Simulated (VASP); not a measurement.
# CaAlO4 (P4/mmm) in VASP: single point with PBE

Aim: the single point of CaAlO4 with PBE.

All numbers are computed with VASP 6.6.1; they aren't measurements. Logs are shortened: lines on timing, memory, paths and dates and some standing lists are left out, and cuts for length are marked.

## Step 1: The cell of the first run

Symmetry: P4/mmm, No. 123, tetragonal system. The conventional cell has a = 3.326 Å, b = 3.326 Å, c = 5.816 Å, α = 90.00°, β = 90.00°, γ = 90.00°. Within 3.1 Å of Ca (site symmetry 4/mmm) lie 8 O at 2.36 Å. Within 2.7 Å of Al (site symmetry 4/mmm) lie 8 O at 2.07 Å. Within 2.7 Å of O (site symmetry 2mm) lie 2 Al at 2.07 Å and 5 O at 2.35 to 2.46 Å and 2 Ca at 2.36 Å.

The cell was generated, and may not be a known phase.

## Step 2: Single point, PBE, collinear spin, ferromagnetic start

INCAR reads:

```
SYSTEM = CaAlO4
PREC = Accurate
ENCUT = 520
EDIFF = 1E-7
ISMEAR = 0
SIGMA = 0.1
LREAL = .False.
LASPH = .True.
NELM = 150
ALGO = Normal
ISIF = 2
LWAVE = .False.
LCHARG = .False.
ISPIN = 2
MAGMOM = 0 0 0.18 0.18 0.18 0.18
LORBIT = 11
GGA = PE
NBANDS = 32
```

KPOINTS reads:

```
regular mesh
0
Gamma
  12 12 8
  0 0 0
```

POSCAR reads:

```
CaAlO4
1.0
    3.3257954131      0.0000000000      0.0000000000
    0.0000000000      3.3257954131      0.0000000000
    0.0000000000      0.0000000000      5.8158547879
Ca Al O
1 1 4
Direct
    0.0000000000      0.0000000000      0.0000000000
    0.5000000000      0.5000000000      0.5000000000
    0.5000000000      0.0000000000      0.7114074883
    0.0000000000      0.5000000000      0.2885925117
    0.5000000000      0.0000000000      0.2885925117
    0.0000000000      0.5000000000      0.7114074883
```

Potentials or basis: VASP PAW PBE potentials, release 64 (Ca_sv, Al, O).

Command:

```sh
$ cat potpaw_PBE.64/Ca_sv/POTCAR potpaw_PBE.64/Al/POTCAR potpaw_PBE.64/O/POTCAR > POTCAR
$ mpirun -np 1 vasp_std > vasp.out
```

OUTCAR:

```text
SYSTEM = CaAlO4
   PREC = Accurate
   ENCUT = 520
   EDIFF = 1E-7
   ISMEAR = 0
   LREAL = .False.
   LASPH = .True.
   NELM = 150
   ISIF = 2
   ISPIN = 2
   LORBIT = 11
   GGA = PE

 ion  position               nearest neighbor table
   1  0.000  0.000  0.000-   3 2.36   4 2.36   5 2.36   6 2.36   4 2.36   6 2.36   3 2.36   5 2.36

   2  0.500  0.500  0.500-   3 2.07   4 2.07   5 2.07   6 2.07   3 2.07   5 2.07   4 2.07   6 2.07

   3  0.500  0.000  0.711-   2 2.07   2 2.07   1 2.36   1 2.36
   4  0.000  0.500  0.289-   2 2.07   2 2.07   1 2.36   1 2.36
   5  0.500  0.000  0.289-   2 2.07   2 2.07   1 2.36   1 2.36
   6  0.000  0.500  0.711-   2 2.07   2 2.07   1 2.36   1 2.36

  LATTYP: Found a simple tetragonal cell.
 ALAT       =     3.3257954131
 C/A-ratio  =     1.7487109294

  Lattice vectors:

 A1 = (   3.3257954131,   0.0000000000,   0.0000000000)
 A2 = (   0.0000000000,   3.3257954131,   0.0000000000)
 A3 = (   0.0000000000,   0.0000000000,   5.8158547879)

Analysis of symmetry for initial positions (statically):
=====================================================================
 Subroutine PRICEL returns:
 Original cell was already a primitive cell.

 Routine SETGRP: Setting up the symmetry group for a
 simple tetragonal supercell.

 Subroutine GETGRP returns: Found 16 space group operations
 (whereof 16 operations were pure point group operations)
 out of a pool of 16 trial point group operations.

The static configuration has the point symmetry D_4h.

Analysis of symmetry for dynamics (positions and initial velocities):
=====================================================================
 Subroutine PRICEL returns:
 Original cell was already a primitive cell.

 Routine SETGRP: Setting up the symmetry group for a
 simple tetragonal supercell.

 Subroutine GETGRP returns: Found 16 space group operations
 (whereof 16 operations were pure point group operations)
 out of a pool of 16 trial point group operations.

The dynamic configuration has the point symmetry D_4h.

Analysis of structural, dynamic, and magnetic symmetry:
=====================================================================
 Subroutine PRICEL returns:
 Original cell was already a primitive cell.

 Routine SETGRP: Setting up the symmetry group for a
 simple tetragonal supercell.

 Subroutine GETGRP returns: Found 16 space group operations
 (whereof 16 operations were pure point group operations)
 out of a pool of 16 trial point group operations.

The overall configuration has the point symmetry D_4h.

 Subroutine INISYM returns: Found 16 space group operations
 (whereof 16 operations are pure point group operations),
 and found     1 'primitive' translations

----------------------------------------------------------------------------------------

                                     Primitive cell

  volume of cell :      64.3287

  direct lattice vectors                    reciprocal lattice vectors
     3.325795413  0.000000000  0.000000000     0.300679950  0.000000000  0.000000000
     0.000000000  3.325795413  0.000000000     0.000000000  0.300679950  0.000000000
     0.000000000  0.000000000  5.815854788     0.000000000  0.000000000  0.171943770

  length of vectors
     3.325795413  3.325795413  5.815854788     0.300679950  0.300679950  0.171943770

  position of ions in fractional coordinates (direct lattice)
     0.000000000  0.000000000  0.000000000
     0.500000000  0.500000000  0.500000000
     0.500000000  0.000000000  0.711407488
     0.000000000  0.500000000  0.288592512
     0.500000000  0.000000000  0.288592512
     0.000000000  0.500000000  0.711407488

  ion indices of the primitive-cell ions
   primitive index   ion index
                 1           1
                 2           2
                 3           3
                 4           4
                 5           5
                 6           6

[... 28 lines left out ...]
  0.000000  0.000000  0.000000      1.000000
  0.083333  0.000000  0.000000      4.000000
  0.166667  0.000000  0.000000      4.000000
  0.250000  0.000000  0.000000      4.000000
  0.333333  0.000000  0.000000      4.000000
  0.416667  0.000000  0.000000      4.000000
[... 16 lines left out ...]
  0.333333  0.333333  0.000000      4.000000
  0.416667  0.333333  0.000000      8.000000
 [... further k-points ...]
   k-points           NKPTS =    140   k-points in BZ     NKDIM =    140   number of bands    NBANDS=     32
   number of dos      NEDOS =    301   number of ions     NIONS =      6
   total plane-waves  NPLWV =  37632
   dimension x,y,z NGX =    28 NGY =   28 NGZ =   48
   dimension x,y,z NGXF=    56 NGYF=   56 NGZF=   96
   ions per type =               1   1   4
   NGX,Y,Z   is equivalent  to a cutoff of  14.00, 14.00, 13.72 a.u.
   NGXF,Y,Z  is equivalent  to a cutoff of  27.99, 27.99, 27.44 a.u.
 SYSTEM =  CaAlO4
   PREC   = accura    normal or accurate (medium, high low for compatibility)
   ISTART =      0    job   : 0-new  1-cont  2-samecut
   ICHARG =      2    charge: 1-file 2-atom 10-const
   ISPIN  =      2    spin polarized calculation?
   LNONCOLLINEAR =      F non collinear calculations
   LSORBIT =      F    spin-orbit coupling
   LASPH  =      T    aspherical Exc in radial PAW
   ENCUT  =  520.0 eV  38.22 Ry    6.18 a.u.   6.18  6.18 10.81*2*pi/ulx,y,z
   NELM   =    150;   NELMIN=  2; NELMDL= -5     # of ELM steps
   EDIFF  = 0.1E-06   stopping-criterion for ELM
   LREAL  =      F    real-space projection
   EDIFFG = 0.1E-05   stopping-criterion for IOM
   NSW    =      0    number of steps for IOM
   IBRION =     -1    ionic relax: 0-MD 1-quasi-New 2-CG
   NFREE  =      0    steps in history (QN), initial steepest desc. (CG)
   ISIF   =      2    stress and relaxation
   ISYM   =      2    0-nonsym 1-usesym 2-fastsym
   POTIM  = 0.5000    time-step for ionic-motion
   TEBEG  =    0.0;   TEEND  =   0.0 temperature during run
   PSTRESS=    0.0 pullay stress
   NELECT =      37.0000    total number of electrons
   NUPDOWN=      -1.0000    fix difference up-down
   EMIN   =  10.00;   EMAX   =-10.00  energy-range for DOS
   EFERMI =   0.00;   METHOD = LEGACY
   ISMEAR =     0;   SIGMA  =   0.10  broadening in eV -4-tet -1-fermi 0-gaus
   EFERMI_NEDOS =   21; number of points for ismear=-14 and -15
   IALGO  =     38    algorithm
   IMIX   =      4    mixing-type and parameters
     AMIX     =   0.40;   BMIX     =  1.00
     AMIX_MAG =   1.60;   BMIX_MAG =  1.00
  volume/ion in A,a.u.               =      10.72        72.35
  Fermi-wavevector in a.u.,A,eV,Ry     =   1.361467  2.572800 25.219665  1.853593
  Thomas-Fermi vector in A             =   2.488041
   LORBIT       =     11    0 simple, 1 ext, 2 COOP (PROOUT), +10 PAW based schemes
   GGA     = PE    functional components
   LHFCALC =     F    Hartree Fock is set to
   AEXX    =    0.0000 exact exchange contribution
   IVDW    =     0    specifies the selected vdW correction
   LEPSILON=     F    determine dielectric tensor
   LRPA    =     F    only Hartree local field effects (RPA)
 spin polarized calculation
 Gauss-broadening in eV      SIGMA  =   0.10
  energy-cutoff  :      520.00
  volume of cell :       64.33
 maximum number of plane-waves:      1754
 NGX is ok and might be reduce to    28

 number of electron      37.0000015 magnetization       0.2885285

 Free energy of the ion-electron system (eV)
  ---------------------------------------------------
  ext. energy  EPLUGINS =         0.00000000
  ---------------------------------------------------
  free energy    TOTEN  =       -35.07933417 eV

  energy without entropy =      -35.06301089  energy(sigma->0) =      -35.07117253

 E-fermi :   3.6446     XC(G=0): -10.8374

 val. band max:        3.6441035105   @ k =   0.0000   0.0000   0.2500
 cond. band min:       3.6450583153   @ k =   0.0833   0.0000   0.5000
 fundamental gap:      0.0009548048
 Fermi energy:         3.6446142960

 spin component 1

 k-point     1 :       0.0000    0.0000    0.0000
  band No.  band energies     occupation
      1     -34.1952      1.00000
      2     -16.2462      1.00000
      3     -15.3356      1.00000
      4     -15.1671      1.00000
      5     -15.1671      1.00000
      6     -13.1388      1.00000
[... 781 lines left out ...]
     29      16.1366      0.00000
     30      17.7476      0.00000

 [... further k-points ...]

 spin component 2

 k-point     1 :       0.0000    0.0000    0.0000
  band No.  band energies     occupation
      1     -34.1956      1.00000
      2     -16.2055      1.00000
      3     -15.2336      1.00000
      4     -15.1671      1.00000
      5     -15.1671      1.00000
      6     -13.0659      1.00000
[... 781 lines left out ...]
     29      16.1604      0.00000
     30      17.7679      0.00000

 [... further k-points ...]

 [bands above 30 left out]

------------------------ aborting loop because EDIFF is reached ----------------------------------------

  FORCE on cell =-STRESS in cart. coord.  units (eV):
  Direction    XX          YY          ZZ          XY          YZ          ZX
  --------------------------------------------------------------------------------------
  -------------------------------------------------------------------------------------
  Total        0.0558411      0.0558411      0.1750098      0.0000000      0.0000000      0.0000000
  in kB        1.3907838      1.3907838      4.3588147      0.0000000      0.0000000      0.0000000
  external PRESSURE =       2.3801274 kB  Pullay stress =       0.0000000 kB

 VOLUME and BASIS-vectors are now :
 -----------------------------------------------------------------------------
  energy-cutoff  :      520.00
  volume of cell :       64.33
      direct lattice vectors                 reciprocal lattice vectors
     3.325795413  0.000000000  0.000000000     0.300679950  0.000000000  0.000000000
     0.000000000  3.325795413  0.000000000     0.000000000  0.300679950  0.000000000
     0.000000000  0.000000000  5.815854788     0.000000000  0.000000000  0.171943770

 POSITION                                       TOTAL-FORCE (eV/Angst)
 -----------------------------------------------------------------------------------
      0.00000      0.00000      0.00000         0.000000      0.000000     -0.000000
      1.66290      1.66290      2.90793         0.000000      0.000000     -0.000000
      1.66290      0.00000      4.13744        -0.000000      0.000000     -0.034616
      0.00000      1.66290      1.67841         0.000000     -0.000000      0.034616
      1.66290      0.00000      1.67841         0.000000      0.000000      0.034616
      0.00000      1.66290      4.13744         0.000000      0.000000     -0.034616
 -----------------------------------------------------------------------------------
    total drift:                                0.000000     -0.000000      0.000000

  FREE ENERGIE OF THE ION-ELECTRON SYSTEM (eV)
  ---------------------------------------------------
  free  energy   TOTEN  =       -35.0793341712 eV

  energy  without entropy=      -35.0630108888  energy(sigma->0) =      -35.07117253

 total charge

# of ion       s       p       d       tot
------------------------------------------
    1        2.039   5.891   0.310   8.240
    2        0.272   0.305   0.000   0.577
    3        1.595   3.317   0.000   4.912
    4        1.595   3.317   0.000   4.912
    5        1.595   3.317   0.000   4.912
    6        1.595   3.317   0.000   4.912
--------------------------------------------------
tot          8.691  19.462   0.310  28.464

 magnetization (x)

# of ion       s       p       d       tot
------------------------------------------
    1       -0.000  -0.000  -0.000  -0.000
    2       -0.001  -0.001   0.000  -0.002
    3        0.001   0.063   0.000   0.064
    4        0.001   0.063   0.000   0.064
    5        0.001   0.063   0.000   0.064
    6        0.001   0.063   0.000   0.064
--------------------------------------------------
tot          0.003   0.251  -0.000   0.254
```

Run time: 20 min. Hardware: 1 thread of Oxide Virtual Turin-like, shared host; peak memory 0.49 GiB.

What came out:

```yaml
Free_energy: -35.0793 eV
Pressure: 0.2 GPa
Largest_force: 0.035 eV/Å
Net_moment: 0.29 μB per cell
Site_moments: Ca -0.00; Al -0.00; O +0.06 μB
Valence_electrons_inside_the_program's_atomic_spheres: Ca 8.24; Al 0.58; O 4.91
```

Forces on the atoms (eV/Å):
```
Ca   0.000  0.000  0.000
Al   0.000  0.000  0.000
O    0.000  0.000 -0.035
O    0.000  0.000  0.035
O    0.000  0.000  0.035
O    0.000  0.000 -0.035
```

Levels at points of the mesh, in eV from the Fermi level:
Spin up:
```tsv
k point	band 16	band 17	band 18	band 19	band 20	band 21
(0.00, 0.00, 0.00)	-0.11	0.09	0.09	0.21	0.21	3.71
(0.50, 0.00, 0.00)	-1.88	-1.84	-1.53	-1.42	-0.79	6.15
(0.50, 0.50, 0.00)	-1.32	0.37	0.76	0.79	1.07	3.90
(0.00, 0.00, 0.50)	-1.05	-0.06	-0.06	0.36	0.36	4.77
(0.50, 0.00, 0.50)	-1.97	-1.88	-1.77	-1.37	-1.26	6.83
(0.50, 0.50, 0.50)	-1.08	0.39	0.74	0.89	0.96	4.69
```
Spin down:
```csv
k point,band 15,band 16,band 17,band 18,band 19,band 20,band 21,band 22
"(0.00, 0.00, 0.00)",-1.52,-0.05,0.26,0.26,0.37,0.37,3.72,6.95
"(0.50, 0.00, 0.00)",-2.08,-1.71,-1.68,-1.37,-1.36,-0.73,6.15,7.25
"(0.50, 0.50, 0.00)",-1.27,-1.27,0.51,0.89,0.98,1.28,3.89,9.01
"(0.00, 0.00, 0.50)",-2.03,-1.01,0.10,0.10,0.53,0.53,4.78,6.91
"(0.50, 0.00, 0.50)",-2.14,-1.85,-1.73,-1.69,-1.21,-1.19,6.84,7.37
"(0.50, 0.50, 0.50)",-1.03,-1.03,0.52,0.88,1.09,1.16,4.69,7.94
```

Caveat: a moment this small can come from the mesh or the smearing.
